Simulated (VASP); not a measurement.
# CdTe in VASP: a series of runs

CdTe is run at these levels: PBE+D3(BJ); tasks: single point.

All numbers are computed with VASP 6.6.1; they aren't measurements. Logs are shortened: lines on timing, memory, paths and dates and some standing lists are left out, and cuts for length are marked.

### 1 The cell of the first run

The cell holds a slab with vacuum, 4 atoms: a = 4.680 Å, b = 4.680 Å, c = 18.560 Å, α = 90.00°, β = 90.00°, γ = 120.00°.

### 2 Single point, PBE+D3(BJ) (layers slid over each other)

INCAR

```
PREC = Accurate
ENCUT = 400
EDIFF = 1E-6
ISMEAR = 0
SIGMA = 0.05
LREAL = False
LASPH = True
NELM = 120
ALGO = Normal
ISIF = 2
LWAVE = False
LCHARG = False
LDIPOL = True
IDIPOL = 3
DIPOL = 0.5 0.5 0.390
GGA = PE
IVDW = 12
NBANDS = 26
GGA_COMPAT = False
NELMDL = -8
```

KPOINTS

```
regular mesh
0
Gamma
  6 6 1
```

POSCAR

```
CdTe
1.0
    4.6795476115      0.0000000000      0.0000000000
   -2.3397738057      4.0526071098      0.0000000000
    0.0000000000      0.0000000000     18.5598975116
Cd Te
2 2
Direct
    0.3333333333      0.6666666667      0.2710116666
    0.0000000000      1.4444444444      0.5366353723
    0.6666666667      0.3333333333      0.2424582354
    0.3333333333      1.1111111111      0.5080819412
```

Potentials or basis: VASP PAW PBE potentials, release 64 (Cd, Te).

Launch:

```sh
cat potpaw_PBE.64/Cd/POTCAR potpaw_PBE.64/Te/POTCAR > POTCAR
mpirun -np 1 vasp_std > vasp.out
```

OUTCAR:

```text
PREC = Accurate
   ENCUT = 400
   EDIFF = 1E-6
   ISMEAR = 0
   LREAL = False
   LASPH = True
   NELM = 120
   ISIF = 2
   GGA = PE
   IVDW = 12
   NELMDL = -8
 IVDW          = 12

 ion  position               nearest neighbor table
   1  0.333  0.667  0.271-   3 2.75   3 2.75   3 2.75
   2  0.000  0.444  0.537-   4 2.75   4 2.75   4 2.75
   3  0.667  0.333  0.242-   1 2.75   1 2.75   1 2.75
   4  0.333  0.111  0.508-   2 2.75   2 2.75   2 2.75

  LATTYP: Found a hexagonal cell.
 ALAT       =     4.6795476115
 C/A-ratio  =     3.9661734536

  Lattice vectors:

 A1 = (   4.6795476115,   0.0000000000,   0.0000000000)
 A2 = (  -2.3397738057,   4.0526071098,   0.0000000000)
 A3 = (   0.0000000000,   0.0000000000,  18.5598975116)

Analysis of symmetry for initial positions (statically):
=====================================================================
 Subroutine PRICEL returns:
 Original cell was already a primitive cell.

 Routine SETGRP: Setting up the symmetry group for a
 hexagonal supercell.

 Subroutine GETGRP returns: Found  1 space group operations
 (whereof  1 operations were pure point group operations)
 out of a pool of 24 trial point group operations.

The static configuration has the point symmetry C_1 .

Analysis of symmetry for dynamics (positions and initial velocities):
=====================================================================
 Subroutine PRICEL returns:
 Original cell was already a primitive cell.

 Routine SETGRP: Setting up the symmetry group for a
 hexagonal supercell.

 Subroutine GETGRP returns: Found  1 space group operations
 (whereof  1 operations were pure point group operations)
 out of a pool of 24 trial point group operations.

The dynamic configuration has the point symmetry C_1 .

 Subroutine INISYM returns: Found  1 space group operations
 (whereof  1 operations are pure point group operations),
 and found     1 'primitive' translations

----------------------------------------------------------------------------------------

                                     Primitive cell

  volume of cell :     351.9767

  direct lattice vectors                    reciprocal lattice vectors
     4.679547612  0.000000000  0.000000000     0.213695870  0.123377368  0.000000000
    -2.339773806  4.052607110  0.000000000     0.000000000  0.246754737  0.000000000
     0.000000000  0.000000000 18.559897512     0.000000000  0.000000000  0.053879608

  length of vectors
     4.679547612  4.679547611 18.559897512     0.246754737  0.246754737  0.053879608

  position of ions in fractional coordinates (direct lattice)
     0.333333333  0.666666667  0.271011667
     1.000000000  0.444444444  0.536635372
     0.666666667  0.333333333  0.242458235
     0.333333333  0.111111111  0.508081941

  ion indices of the primitive-cell ions
   primitive index   ion index
                 1           1
                 2           2
                 3           3
                 4           4

----------------------------------------------------------------------------------------

 KPOINTS: regular mesh

Automatic generation of k-mesh.
 Grid dimensions read from file:
 generate k-points for:    6    6    1

 Generating k-lattice:

  Cartesian coordinates                     Fractional coordinates (reciprocal lattice)
     0.035615978  0.020562895  0.000000000     0.166666667  0.000000000  0.000000000
     0.000000000  0.041125789  0.000000000     0.000000000  0.166666667  0.000000000
     0.000000000  0.000000000  0.053879608     0.000000000  0.000000000  1.000000000

  Length of vectors
     0.041125789  0.041125789  0.053879608

  Shift w.r.t. Gamma in fractional coordinates (k-lattice)
     0.000000000  0.000000000  0.000000000

 Subroutine IBZKPT returns following result:
 ===========================================

 Found     20 irreducible k-points:

 Following reciprocal coordinates:
            Coordinates               Weight
  0.000000  0.000000  0.000000      1.000000
  0.166667  0.000000  0.000000      2.000000
  0.000000  0.166667  0.000000      2.000000
 -0.166667  0.166667  0.000000      2.000000
  0.333333  0.000000  0.000000      2.000000
  0.000000  0.333333  0.000000      2.000000
[... 12 lines left out ...]
  0.500000 -0.166667  0.000000      2.000000
  0.333333  0.333333  0.000000      2.000000
   k-points           NKPTS =     20   k-points in BZ     NKDIM =     20   number of bands    NBANDS=     26
   number of dos      NEDOS =    301   number of ions     NIONS =      4
   total plane-waves  NPLWV = 129024
   dimension x,y,z NGX =    32 NGY =   32 NGZ =  126
   dimension x,y,z NGXF=    64 NGYF=   64 NGZF=  252
   ions per type =               2   2
   NGX,Y,Z   is equivalent  to a cutoff of  11.37, 11.37, 11.29 a.u.
   NGXF,Y,Z  is equivalent  to a cutoff of  22.74, 22.74, 22.57 a.u.
 SYSTEM =  unknown system
   PREC   = accura    normal or accurate (medium, high low for compatibility)
   ISTART =      0    job   : 0-new  1-cont  2-samecut
   ICHARG =      2    charge: 1-file 2-atom 10-const
   ISPIN  =      1    spin polarized calculation?
   LNONCOLLINEAR =      F non collinear calculations
   LSORBIT =      F    spin-orbit coupling
   LASPH  =      T    aspherical Exc in radial PAW
   ENCUT  =  400.0 eV  29.40 Ry    5.42 a.u.   7.63  7.63 30.27*2*pi/ulx,y,z
   NELM   =    120;   NELMIN=  2; NELMDL= -8     # of ELM steps
   EDIFF  = 0.1E-05   stopping-criterion for ELM
   LREAL  =      F    real-space projection
   EDIFFG = 0.1E-04   stopping-criterion for IOM
   NSW    =      0    number of steps for IOM
   IBRION =     -1    ionic relax: 0-MD 1-quasi-New 2-CG
   NFREE  =      0    steps in history (QN), initial steepest desc. (CG)
   ISIF   =      2    stress and relaxation
   ISYM   =      2    0-nonsym 1-usesym 2-fastsym
   POTIM  = 0.5000    time-step for ionic-motion
   TEBEG  =    0.0;   TEEND  =   0.0 temperature during run
   PSTRESS=    0.0 pullay stress
   NELECT =      36.0000    total number of electrons
   NUPDOWN=      -1.0000    fix difference up-down
   EMIN   =  10.00;   EMAX   =-10.00  energy-range for DOS
   EFERMI =   0.00;   METHOD = LEGACY
   ISMEAR =     0;   SIGMA  =   0.05  broadening in eV -4-tet -1-fermi 0-gaus
   EFERMI_NEDOS =   21; number of points for ismear=-14 and -15
   IALGO  =     38    algorithm
   IMIX   =      4    mixing-type and parameters
     AMIX     =   0.40;   BMIX     =  1.00
     AMIX_MAG =   1.60;   BMIX_MAG =  1.00
  volume/ion in A,a.u.               =      87.99       593.81
  Fermi-wavevector in a.u.,A,eV,Ry     =   0.765604  1.446782  7.975054  0.586150
  Thomas-Fermi vector in A             =   1.865761
   LORBIT       =      0    0 simple, 1 ext, 2 COOP (PROOUT), +10 PAW based schemes
   GGA     = PE    functional components
   LHFCALC =     F    Hartree Fock is set to
   AEXX    =    0.0000 exact exchange contribution
   IVDW    =    12    specifies the selected vdW correction
   LEPSILON=     F    determine dielectric tensor
   LRPA    =     F    only Hartree local field effects (RPA)
 non-spin polarized calculation
 Gauss-broadening in eV      SIGMA  =   0.05
  energy-cutoff  :      400.00
  volume of cell :      351.98
 maximum number of plane-waves:      6421
 NGX is ok and might be reduce to    32
   NGX = 15   NGY = 15   NGZ = 61

 number of electron      36.0000004 magnetization

 dipolmoment           0.000000      0.000000     -0.154539 electrons x Angstroem

 Free energy of the ion-electron system (eV)
  ---------------------------------------------------
  ext. energy  EPLUGINS =         0.00000000
  ---------------------------------------------------
  free energy    TOTEN  =        -8.62452039 eV

  energy without entropy =       -8.62452039  energy(sigma->0) =       -8.62452039

 E-fermi :  -1.9193     XC(G=0):  -4.1497

 val. band max:       -2.1893443359   @ k =   0.0000   0.0000   0.0000
 cond. band min:      -1.6254497126   @ k =   0.0000   0.0000   0.0000
 fundamental gap:      0.5638946232
 Fermi energy:        -1.9192894904

 k-point     1 :       0.0000    0.0000    0.0000
  band No.  band energies     occupation
      1     -13.2841      2.00000
      2     -12.5534      2.00000
      3     -10.9358      2.00000
      4     -10.9350      2.00000
      5     -10.6728      2.00000
      6     -10.6718      2.00000
[... 18 lines left out ...]
     25       2.7982      0.00000
     26       3.1807      0.00000

 k-point     2 :       0.1667    0.0000    0.0000
  band No.  band energies     occupation
      1     -13.2129      2.00000
      2     -12.4823      2.00000
      3     -10.9057      2.00000
      4     -10.9018      2.00000
      5     -10.6851      2.00000
      6     -10.6722      2.00000
[... 18 lines left out ...]
     25       3.0643      0.00000
     26       3.1504      0.00000

 k-point     3 :       0.0000    0.1667    0.0000
  band No.  band energies     occupation
      1     -13.2128      2.00000
      2     -12.4823      2.00000
      3     -10.9051      2.00000
      4     -10.9022      2.00000
      5     -10.6842      2.00000
      6     -10.6730      2.00000
[... 18 lines left out ...]
     25       3.0410      0.00000
     26       3.1517      0.00000

 k-point     4 :      -0.1667    0.1667    0.0000
  band No.  band energies     occupation
      1     -13.2128      2.00000
      2     -12.4823      2.00000
      3     -10.9052      2.00000
      4     -10.9022      2.00000
      5     -10.6844      2.00000
      6     -10.6728      2.00000
[... 18 lines left out ...]
     25       3.0143      0.00000
     26       3.1512      0.00000

 k-point     5 :       0.3333    0.0000    0.0000
  band No.  band energies     occupation
      1     -13.0725      2.00000
      2     -12.3421      2.00000
      3     -10.8451      2.00000
      4     -10.8192      2.00000
      5     -10.7033      2.00000
      6     -10.6707      2.00000
[... 18 lines left out ...]
     25       3.8604      0.00000
     26       4.2804      0.00000

 k-point     6 :       0.0000    0.3333    0.0000
  band No.  band energies     occupation
      1     -13.0724      2.00000
      2     -12.3423      2.00000
      3     -10.8444      2.00000
      4     -10.8190      2.00000
      5     -10.7027      2.00000
      6     -10.6716      2.00000
[... 311 lines left out ...]
 k-point    17 :      -0.3333    0.5000    0.0000
  band No.  band energies     occupation
      1     -13.0045      2.00000
      2     -12.2747      2.00000
      3     -10.8212      2.00000
      4     -10.7790      2.00000
      5     -10.7068      2.00000
      6     -10.6753      2.00000
[... 18 lines left out ...]
     25       3.9364      0.00000
     26       4.2661      0.00000

 k-point    18 :       0.1667    0.3333    0.0000
  band No.  band energies     occupation
      1     -13.0046      2.00000
      2     -12.2747      2.00000
      3     -10.8209      2.00000
      4     -10.7795      2.00000
      5     -10.7072      2.00000
      6     -10.6748      2.00000
[... 18 lines left out ...]
     25       3.9820      0.00000
     26       4.2372      0.00000

 k-point    19 :       0.5000   -0.1667    0.0000
  band No.  band energies     occupation
      1     -13.0047      2.00000
      2     -12.2745      2.00000
      3     -10.8212      2.00000
      4     -10.7799      2.00000
      5     -10.7074      2.00000
      6     -10.6742      2.00000
[... 18 lines left out ...]
     25       4.0220      0.00000
     26       4.2146      0.00000

 k-point    20 :       0.3333    0.3333    0.0000
  band No.  band energies     occupation
      1     -12.9717      2.00000
      2     -12.2418      2.00000
      3     -10.7998      2.00000
      4     -10.7737      2.00000
      5     -10.7066      2.00000
      6     -10.6849      2.00000
[... 18 lines left out ...]
     25       3.8673      0.00000
     26       4.4568      0.00000

------------------------ aborting loop because EDIFF is reached ----------------------------------------

 vacuum level on the upper side and lower side of the slab       (xc-potential included)        -0.894         0.520

 Edisp (eV)   -0.75836

 E8    (eV) :    -0.3474

  FORCE on cell =-STRESS in cart. coord.  units (eV):
  Direction    XX          YY          ZZ          XY          YZ          ZX
  --------------------------------------------------------------------------------------
  -------------------------------------------------------------------------------------
  Total      -0.24353    -0.26925    -0.76185     0.03804    -0.06715    -0.05166
  in kB      -1.10855    -1.22562    -3.46791     0.17316    -0.30567    -0.23516
  external pressure =       -1.93 kB  Pullay stress =        0.00 kB

 VOLUME and BASIS-vectors are now :
 -----------------------------------------------------------------------------
  energy-cutoff  :      400.00
  volume of cell :      351.98
      direct lattice vectors                 reciprocal lattice vectors
     4.679547612  0.000000000  0.000000000     0.213695870  0.123377368  0.000000000
    -2.339773806  4.052607110  0.000000000     0.000000000  0.246754737  0.000000000
     0.000000000  0.000000000 18.559897512     0.000000000  0.000000000  0.053879608

 POSITION                                       TOTAL-FORCE (eV/Angst)
 -----------------------------------------------------------------------------------
     -0.00000      2.70174      5.02995        -0.002972      0.002678      0.083041
     -1.03990      1.80116      9.95990        -0.005367      0.000605     -0.017622
      2.33977      1.35087      4.50000         0.012921      0.011314      0.022801
      1.29987      0.45029      9.42995        -0.004582     -0.014597     -0.088219
 -----------------------------------------------------------------------------------
    total drift:                               -0.000302      0.000231      0.000886

  FREE ENERGIE OF THE ION-ELECTRON SYSTEM (eV)
  ---------------------------------------------------
  free  energy   TOTEN  =        -9.3828785673 eV

  energy  without entropy=       -9.3828785673  energy(sigma->0) =       -9.38287857

 vacuum level on the upper side and lower side of the slab         1.945         3.411
```

Run time: 6.8 min. Hardware: 1 thread of AMD EPYC 7R13, shared host; peak memory 0.39 GiB.

What came out:

```
Free energy                : -9.3829 eV
Largest force              : 0.090 eV/Å
Band gap on the k mesh     : 0.56 eV
Dispersion energy per atom : -0.190 eV
```

Forces on the atoms (eV/Å):
```
Cd  -0.003  0.003  0.083
Cd  -0.005  0.001 -0.018
Te   0.013  0.011  0.023
Te  -0.005 -0.015 -0.088
```

Levels at points of the mesh, in eV from the valence-band top:
| k point | band 16 | band 17 | band 18 | band 19 | band 20 | band 21 |
| --- | --- | --- | --- | --- | --- | --- |
| (0.00, 0.00, 0.00) | -0.73 | 0.00 | 0.00 | 0.56 | 1.30 | 3.38 |
| (0.50, 0.00, 0.00) | -1.11 | -1.08 | -0.33 | 1.80 | 2.52 | 2.86 |
| (0.00, 0.50, 0.00) | -1.13 | -1.06 | -0.33 | 1.77 | 2.48 | 2.93 |
| (0.50, 0.50, 0.00) | -1.14 | -1.07 | -0.31 | 1.79 | 2.47 | 2.90 |

Caveat: the cell differs from its parent crystal (layers slid over each other); semilocal functionals underestimate gaps, and a narrow one can read as zero; spin-orbit coupling is left out, which moves the levels of the heavy elements.

### 3 Single point, PBE+D3(BJ) (layers slid over each other)

INCAR

```
  PREC = Accurate
  ENCUT = 400
  EDIFF = 1E-6
  ISMEAR = 0
  SIGMA = 0.05
  LREAL = F
  LASPH = T
  NELM = 120
  ALGO = Normal
  ISIF = 2
  LWAVE = F
  LCHARG = T
  LDIPOL = T
  IDIPOL = 3
  DIPOL = 0.5 0.5 0.390
  GGA = PE
  IVDW = 12
  LELF = T
  LVHAR = T
  LVACPOTAV = T
  NBANDS = 26
  GGA_COMPAT = F
  NELMDL = -8
```

KPOINTS is that of step 2.

POSCAR

```
CdTe
1.0
    4.6795476115      0.0000000000      0.0000000000
   -2.3397738057      4.0526071098      0.0000000000
    0.0000000000      0.0000000000     18.5598975116
Cd Te
2 2
Direct
    0.3333333333      0.6666666667      0.2710116666
    0.0000000000      1.6666666667      0.5366353723
    0.6666666667      0.3333333333      0.2424582354
    0.3333333333      1.3333333333      0.5080819412
```

Potentials or basis: VASP PAW PBE potentials, release 64 (Cd, Te).

Launch:

```sh
cat potpaw_PBE.64/Cd/POTCAR potpaw_PBE.64/Te/POTCAR > POTCAR
mpirun -np 1 vasp_std > vasp.out
```

OUTCAR:

```text
PREC = Accurate
   ENCUT = 400
   EDIFF = 1E-6
   ISMEAR = 0
   LREAL = F
   LASPH = T
   NELM = 120
   ISIF = 2
   GGA = PE
   IVDW = 12
   NELMDL = -8
 IVDW          = 12

 ion  position               nearest neighbor table
   1  0.333  0.667  0.271-   3 2.75   3 2.75   3 2.75
   2  0.000  0.667  0.537-   4 2.75   4 2.75   4 2.75
   3  0.667  0.333  0.242-   1 2.75   1 2.75   1 2.75
   4  0.333  0.333  0.508-   2 2.75   2 2.75   2 2.75

  LATTYP: Found a hexagonal cell.
 ALAT       =     4.6795476115
 C/A-ratio  =     3.9661734536
[... 778 lines left out ...]
  --------------------------------------------------------------------------------------
  -------------------------------------------------------------------------------------
  Total      -0.20819    -0.27402    -0.82091     0.01733     0.04075    -0.09228
  in kB      -0.94768    -1.24733    -3.73674     0.07889     0.18549    -0.42006
  external pressure =       -1.98 kB  Pullay stress =        0.00 kB

 VOLUME and BASIS-vectors are now :
 -----------------------------------------------------------------------------
  energy-cutoff  :      400.00
  volume of cell :      351.98
      direct lattice vectors                 reciprocal lattice vectors
     4.679547612  0.000000000  0.000000000     0.213695870  0.123377368  0.000000000
    -2.339773806  4.052607110  0.000000000     0.000000000  0.246754737  0.000000000
     0.000000000  0.000000000 18.559897512     0.000000000  0.000000000  0.053879608

 POSITION                                       TOTAL-FORCE (eV/Angst)
 -----------------------------------------------------------------------------------
     -0.00000      2.70174      5.02995         0.003957     -0.008877      0.095266
     -1.55985      2.70174      9.95990         0.001083     -0.008689     -0.023166
      2.33977      1.35087      4.50000         0.015339     -0.000803      0.023530
      0.77992      1.35087      9.42995        -0.020379      0.018369     -0.095631
 -----------------------------------------------------------------------------------
    total drift:                                0.000288     -0.000706      0.000652

  FREE ENERGIE OF THE ION-ELECTRON SYSTEM (eV)
  ---------------------------------------------------
  free  energy   TOTEN  =        -9.3898650147 eV

  energy  without entropy=       -9.3898650147  energy(sigma->0) =       -9.38986501

 vacuum level on the upper side and lower side of the slab         2.069         3.595
```

It took 8 min on 1 thread of AMD EPYC 7R13, shared host; peak memory 0.38 GiB.

What came out:

* Free energy: -9.3899 eV
* Largest force: 0.099 eV/Å
* Band gap on the k mesh: 0.52 eV
* Dispersion energy per atom: -0.190 eV

Forces in eV/Å, atoms in the order of the input:
```
Cd   0.004 -0.009  0.095
Cd   0.001 -0.009 -0.023
Te   0.015 -0.001  0.024
Te  -0.020  0.018 -0.096
```

Caveat: the cell differs from its parent crystal (layers slid over each other); semilocal functionals underestimate gaps, and a narrow one can read as zero; spin-orbit coupling is left out, which moves the levels of the heavy elements.

[end of part 1 of 2]
